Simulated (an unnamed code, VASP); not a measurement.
# MgW in VASP and in the unnamed code

File INCAR:

```
PREC = Accurate ; ENCUT = 520
EDIFF = 1E-6 ; ISMEAR = 0
SIGMA = 0.1 ; LREAL = False
LASPH = True ; NELM = 80
ALGO = Fast ; ISIF = 2
LWAVE = False ; LCHARG = False
GGA = PS ; NBANDS = 24
```

Contents of KPOINTS:

```
Automatic mesh
0
Gamma
  16 12 12
```

File POSCAR:

```
MgW
1.0
    3.3350714890      0.0000000000      0.0000000000
    0.0000000000      4.2407654131      0.0000000000
    0.0000000000      0.0000000000      4.7033387516
Mg W
2 2
Direct
    0.5000000000      0.0000000000      0.5000000000
    0.0000000000      0.5000000000      0.5000000000
    0.5000000000      0.5000000000      0.0000000000
    0.0000000000      0.0000000000      0.0000000000
```

Input for the unnamed code:

```yaml
crystal:
  lattice:
    - [3.335071489, 0.0, 0.0]
    - [0.0, 4.2407654131, 0.0]
    - [0.0, 0.0, 4.7033387516]
  atoms:
    - { symbol: Mg, position: [0.5, 0.0, 0.5] }
    - { symbol: Mg, position: [0.0, 0.5, 0.5] }
    - { symbol: W, position: [0.5, 0.5, 0.0] }
    - { symbol: W, position: [0.0, 0.0, 0.0] }
basis:
  ecutwfc: 420
kpoints:
  mp_grid: { grid: [16, 12, 12] }
hamiltonian:
  xc: pbesol
scf:
  occupations: { method: gaussian, width: 0.1 }
output:
  forces: true
  stress: true
  eigenvalues: true
```

Alike in both runs: task single point; functional PBEsol; k mesh 16 × 12 × 12; occupations gaussian, width 0.1 eV; no spin polarisation.

```csv
,VASP,unnamed code
version,VASP 6.6.1,unnamed code
potentials or method,"VASP PAW PBE potentials, release 64 (Mg, W_sv)","scalar-relativistic, plane waves, PAW"
plane-wave cutoff (eV),520,420
valence electrons in the cell,32,48
```

|  | VASP | unnamed code | unnamed code less VASP |
| --- | --- | --- | --- |
| gap on the k mesh at the Fermi level (eV) | none | none | - |
| pressure (GPa) | 0.2 | 0.0 | -0.24 |
| traceless stress, the component that is largest in VASP (GPa) | -0.22 | -0.02 | +0.201 |

VASP's potentials were made for PBE, not for PBEsol. A gap of «none» marks a metal or a gap that the smearing closes. VASP's potentials hold 32 valence electrons a cell and the unnamed code's 48, so a difference there can come from the potentials and not from the codes.

Spin-orbit coupling is off throughout.

Run times:

- unnamed code: 52 s of wall time on 1 thread of an Arm Neoverse V1, started by `dft run input.yaml --threads 1 --pin off --max-ram 2560MiB --backend cpu --events-out ev --progress --plain --runs-dir out`.

Each time is that of a single run on a host shared with other jobs, which can slow it. A run may also have computed things that aren't shown. The unnamed code was a development build. These times show the scale of the cost.
